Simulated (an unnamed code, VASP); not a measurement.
One calculation of HfSn3S8, two programs

INCAR

```
SYSTEM = HfSn3S8
PREC = Accurate
ENCUT = 600
EDIFF = 1E-7
ISMEAR = 0
SIGMA = 0.02
LREAL = .False.
LASPH = .True.
NELM = 80
ALGO = Normal
ISIF = 3
LWAVE = .False.
LCHARG = .False.
GGA = PE
IBRION = 2
NSW = 100
EDIFFG = -0.01
KPAR = 4
```

KPOINTS

```
Automatic mesh
0
Gamma
  6 6 4
  0 0 0
```

Contents of POSCAR:

```
HfSn3S8
1.0
    7.3978110645      0.0000000000      0.0000000000
   -3.6989055322      6.4066923142      0.0000000000
    0.0000000000      0.0000000000      6.8166630203
Hf Sn S
1 3 8
Direct
    0.0000000000      0.0000000000      0.0000000000
    0.5000000000      0.5000000000      0.0000000000
    0.5000000000      0.0000000000      0.0000000000
    0.0000000000      0.5000000000      0.0000000000
    0.6693214961      0.8346607480      0.2165609801
    0.6666666667      0.3333333333      0.2148821639
    0.1653392520      0.8346607480      0.2165609801
    0.1653392520      0.3306785039      0.2165609801
    0.8346607480      0.6693214961      0.7834390199
    0.8346607480      0.1653392520      0.7834390199
    0.3333333333      0.6666666667      0.7851178361
    0.3306785039      0.1653392520      0.7834390199
```

Input for the unnamed code:

```yaml
crystal:
  lattice:
    - [7.3978110645, 0.0, 0.0]
    - [-3.6989055322, 6.4066923142, 0.0]
    - [0.0, 0.0, 6.8166630203]
  atoms:
    - { symbol: Hf, position: [0.0, 0.0, 0.0] }
    - { symbol: Sn, position: [0.5, 0.5, 0.0] }
    - { symbol: Sn, position: [0.5, 0.0, 0.0] }
    - { symbol: Sn, position: [0.0, 0.5, 0.0] }
    - { symbol: S, position: [0.6693214961, 0.834660748, 0.2165609801] }
    - { symbol: S, position: [0.6666666667, 0.3333333333, 0.2148821639] }
    - { symbol: S, position: [0.165339252, 0.834660748, 0.2165609801] }
    - { symbol: S, position: [0.165339252, 0.3306785039, 0.2165609801] }
    - { symbol: S, position: [0.834660748, 0.6693214961, 0.7834390199] }
    - { symbol: S, position: [0.834660748, 0.165339252, 0.7834390199] }
    - { symbol: S, position: [0.3333333333, 0.6666666667, 0.7851178361] }
    - { symbol: S, position: [0.3306785039, 0.165339252, 0.7834390199] }
basis:
  ecutwfc: 420
kpoints:
  mp_grid: { grid: [6, 6, 4] }
hamiltonian:
  xc: pbe
scf:
  occupations: { method: gaussian, width: 0.02 }
output:
  forces: true
  stress: true
  eigenvalues: true
relax:
  adjacent_minimum: "off"
  f_tol: 0.01
  max_steps: 80
  cell: { stress_tol: 0.05 }
```

Alike in both runs: task relaxation of cell and atoms; functional PBE; k mesh 6 × 6 × 4; occupations gaussian, width 0.02 eV; no spin polarisation.

```csv
,VASP,unnamed code
version,VASP 6.6.1,unnamed code
potentials or method,"VASP PAW PBE potentials, release 64 (Hf_pv, Sn_d, S)","scalar-relativistic, plane waves, PAW"
plane-wave cutoff (eV),600,420
valence electrons in the cell,100,116
```

|  | VASP | unnamed code | unnamed code less VASP |
| --- | --- | --- | --- |
| gap on the k mesh at the Fermi level, each at its own relaxed structure (eV) | 0.90 | 0.88 | -0.018 |
| relaxed volume (Å³/atom) | 26.86 | 26.92 | +0.060 |
| relaxed length of the cell vector where the two differ most in proportion (Å) | 7.389 | 7.398 | +0.0086 |

VASP's potentials hold 100 valence electrons a cell and the unnamed code's 116, so a difference there can come from the potentials and not from the codes.

Neither program's run includes spin-orbit coupling.

Cost of the runs:

|  | unnamed code | VASP |
| --- | --- | --- |
| wall time | 47 s | not given |
| run on | 1 thread | 4 cores (one MPI rank each) |
| processor | Intel Xeon 6975P-C (Granite Rapids) | Intel Xeon Platinum 8488C (Sapphire Rapids) |
| launch command | `dft run input.yaml --threads 1 --pin off --max-ram 2560MiB --backend cpu --events-out ev --progress --plain --runs-dir out` | `mpirun -np 4 vasp_std > vasp.out` |

Each run was timed once on a shared host, so it is rough. The unnamed code's time covers its whole relaxation, of 2 steps. The unnamed code was a development build.
